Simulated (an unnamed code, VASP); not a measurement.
**Two plane-wave programs on Mg5CdSe6**

```
CELL_PARAMETERS angstrom
4.28228 -0.00044 0.00193
-0.00047 4.27980 0.00105
0.00689 0.00208 17.95330
ATOMIC_POSITIONS crystal
Mg 0.00070 0.00079 0.66429
Mg 0.50145 0.50000 0.82893
Mg 0.49967 0.49988 0.17103
Mg 0.99969 0.99946 0.33589
Mg 0.49985 0.50014 0.50013
Cd 0.99923 0.99874 0.99991
Se 0.50053 0.00020 0.74656
Se 0.00092 0.49918 0.91067
Se 0.49907 0.00015 0.08910
Se 0.99950 0.49983 0.25343
Se 0.49956 0.00059 0.41803
Se 0.99983 0.50103 0.58202
```

Change from the starting cell: cell x1, atoms moved at random (sigma 0.15 Å) and cell strained at random (1.5 %), then relaxed without symmetry.

Alike in both runs: functional PBE; k mesh 4 × 4 × 1; occupations gaussian, width 0.1 eV; no spin polarisation.

The unnamed code relaxed the structure, and its values are those at the end. VASP's run is a single point on that final structure, the one shown.

```csv
,VASP,unnamed code
version,VASP 6.6.1,unnamed code
potentials or method,"VASP PAW PBE potentials, release 64 (Mg, Cd, Se)","scalar-relativistic, plane waves, PAW"
plane-wave cutoff (eV),520,420
valence electrons in the cell,58,166
```

The unnamed code gave:

* gap on the k mesh at the Fermi level (eV): 1.99
* least direct gap on the mesh (eV): 1.99
* pressure (GPa): 0.0
* rms of the force components (eV/Å): 0.008

Which values does VASP return?

gap on the k mesh at the Fermi level (eV): 1.99; least direct gap on the mesh (eV): 1.99; pressure (GPa): 0.0; rms of the force components (eV/Å): 0.015.

With one functional, cell and mesh, what is left measures potentials, basis and numerics. VASP's potentials hold 58 valence electrons a cell and the unnamed code's 166, so a difference there can come from the potentials and not from the codes.

Time and hardware:

- unnamed code: 47 s of wall time on 4 threads of an Arm Neoverse V1, started by `dft run input.yaml --threads 4 --pin off --max-ram 8192MiB --backend cpu --events-out ev --progress --plain --runs-dir out`.

Each run was timed once on a host shared with other jobs, which can slow it. The unnamed code's time covers its whole relaxation, of 5 steps. The unnamed code was a development build. These times show the scale of the cost.
